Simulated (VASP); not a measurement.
A run of VASP 6.6.1 is set up as follows.

The input INCAR:

```
SYSTEM = MoP
  PREC = Accurate
  ENCUT = 500
  EDIFF = 1E-8
  ISMEAR = -1
  SIGMA = 0.08
  LREAL = .False.
  LASPH = .True.
  NELM = 120
  ALGO = Normal
  ISIF = 3
  LWAVE = .False.
  LCHARG = .False.
  GGA = PS
  NBANDS = 16
  IBRION = 6
  NFREE = 2
  POTIM = 0.015
  NSW = 1
  GGA_COMPAT = .False.
```

KPOINTS

```
Automatic mesh
0
Gamma
  18 18 16
  0 0 0
```

File POSCAR:

```
MoP
1.0
    3.1962911410      0.0000000000      0.0000000000
   -1.5981455705      2.7680693260      0.0000000000
    0.0000000000      0.0000000000      3.1678695501
Mo P
1 1
Direct
    0.0000000000      0.0000000000      0.0000000000
    0.3333333333      0.6666666667      0.5000000000
```

Potentials or basis: VASP PAW PBE potentials, release 64 (Mo_sv, P).

Launch:

```bash
$ cat potpaw_PBE.64/Mo_sv/POTCAR potpaw_PBE.64/P/POTCAR > POTCAR
$ mpirun -np 1 vasp_std > vasp.out
```

**Question.** Predict the Voigt bulk modulus.

**Answer.** 252 GPa.

**Question.** What does it give for the highest phonon frequency at Γ?

**Answer.** 417 cm⁻¹.

Elastic tensor in Voigt notation (GPa, in the Cartesian axes of the cell as first typed):
```
375 141 177   0   0   0
141 375 177   0   0   0
177 177 529   0   0   0
  0   0   0 190   0   0
  0   0   0   0 190   0
  0   0   0   0   0 117
```

On the elastic constants: the cell is under a pressure of 2.4 GPa, the mean of the first three numbers on OUTCAR's first "in kB" line. With IBRION = 6, VASP's tables follow a convention in which the nine constants of the upper-left block (C11, C12, …, C33) lack the cell's pressure, while stability, moduli and sound speeds follow from the slopes of stress against strain, which include it. So 2.4 GPa was added to those nine, and the others, such as C44, are unchanged. That makes C11 375 GPa in place of 372, and the Voigt bulk modulus 252 GPa in place of 250.

Caveat: the cell is under stress, which shifts elastic constants; the PAW data sets were made with another functional, which shifts forces and pressure a little.

Timing: the PBEsol elastic-constant run behind this (2 atoms in its input) took 46 min of wall time on one MPI rank of AMD EPYC 9R45 (Zen 5). The host was shared, so the time is rough.
